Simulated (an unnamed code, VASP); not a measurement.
Two plane-wave programs on Y3Nb

File INCAR:

```
SYSTEM = Y3Nb
ALGO = Fast
EDIFF = 1E-6
ENCUT = 520
GGA = PE
ISIF = 2
ISMEAR = 0
LASPH = .True.
LCHARG = .False.
LREAL = .False.
LWAVE = .False.
NBANDS = 31
NELM = 100
PREC = Accurate
SIGMA = 0.1
```

The input KPOINTS:

```
k-points
0
Gamma
  4 4 4
  0 0 0
```

Contents of POSCAR:

```
Y3Nb
1.0
    4.5440979618      0.0000000000      0.0000000000
    0.0000000000      4.5440979618      0.0000000000
    0.0000000000      0.0000000000      4.5440979618
Y Nb
3 1
Direct
    0.0000000000      0.5000000000      0.5000000000
    0.5000000000      0.0000000000      0.5000000000
    0.5000000000      0.5000000000      0.0000000000
    0.0000000000      0.0000000000      0.0000000000
```

Input for the unnamed code:

```yaml
crystal:
  lattice:
    - [4.5440979618, 0.0, 0.0]
    - [0.0, 4.5440979618, 0.0]
    - [0.0, 0.0, 4.5440979618]
  atoms:
    - { symbol: "Y", position: [0.0, 0.5, 0.5] }
    - { symbol: "Y", position: [0.5, 0.0, 0.5] }
    - { symbol: "Y", position: [0.5, 0.5, 0.0] }
    - { symbol: Nb, position: [0.0, 0.0, 0.0] }
basis:
  ecutwfc: 420
kpoints:
  mp_grid: { grid: [4, 4, 4] }
hamiltonian:
  xc: pbe
scf:
  occupations: { method: gaussian, width: 0.1 }
  lower_state_search: "off"
output:
  forces: true
  stress: true
  eigenvalues: true
```

Alike in both runs: task single point; functional PBE; k mesh 4 × 4 × 4; occupations gaussian, width 0.1 eV; no spin polarisation.

```csv
,VASP,unnamed code
version,VASP 6.6.1,unnamed code
potentials or method,"VASP PAW PBE potentials, release 64 (Y_sv, Nb_sv)","scalar-relativistic, plane waves, PAW"
plane-wave cutoff (eV),520,420
valence electrons in the cell,46,46
```

VASP gave:

```
gap on the k mesh at the Fermi level (eV) : none
pressure (GPa)                            : 10.9
```

Question: Estimate the unnamed code's values.

Answer: gap on the k mesh at the Fermi level (eV): none; pressure (GPa): 11.1.

A gap of «none» marks a metal or a gap that the smearing closes. With one functional, cell and mesh, what is left measures potentials, basis and numerics.

How long it took:

- unnamed code: 0.9 s of wall time on 1 thread of an Intel Xeon 6975P-C (Granite Rapids), started by `dft run input.yaml --threads 1 --pin off --max-ram 2560MiB --backend cpu --events-out ev --progress --plain --runs-dir out`.

Each run was timed once on a host shared with other jobs, which can slow it. A time includes anything else that the run computed. The unnamed code was a development build. These times show the scale of the cost.
